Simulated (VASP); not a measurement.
A run of VASP 6.6.1 is set up as follows.

Contents of INCAR:

```
SYSTEM = Bi
ALGO = Normal
EDIFF = 1E-6
ENCUT = 500
GGA = PE
GGA_COMPAT = .FALSE.
ISIF = 2
ISMEAR = 0
LASPH = .TRUE.
LCHARG = .FALSE.
LREAL = .FALSE.
LWAVE = .FALSE.
NBANDS = 22
NELM = 120
PREC = Accurate
SIGMA = 0.1
```

The input KPOINTS:

```
k-points
0
G
  14 14 8
  0 0 0
```

POSCAR

```
Bi
1.0
    3.4325169019      0.0000000000     -0.0204017703
    0.0000000000      3.3795682755      0.0000000000
   -0.1258746487      0.0000000000      6.7078862665
Bi
2
Direct
    0.4560540238      0.0000000000      0.2349073685
    0.5439459762      0.0000000000      0.7650926315
```

Potentials or basis: VASP PAW PBE potentials, release 64 (Bi_d).

Command:

```console
$ cat potpaw_PBE.64/Bi_d/POTCAR > POTCAR
$ mpirun -np 1 vasp_std > vasp.out
```

(1) Predict the band gap on the k mesh.

(2) Estimate the largest force.

## Answers

(1) zero (bands 15 and 16 overlap by 4.82 eV).

(2) 0.023 eV/Å.

Caveat: the cell differs from its parent crystal (strained); the cell stands under tension; spin-orbit coupling is left out, which moves the levels of the heavy elements.

Run time: the PBE single point behind this (2 atoms in its input) took 7.6 min (wall time) on one MPI rank of virtual AMD Turin. The host was shared with other jobs.
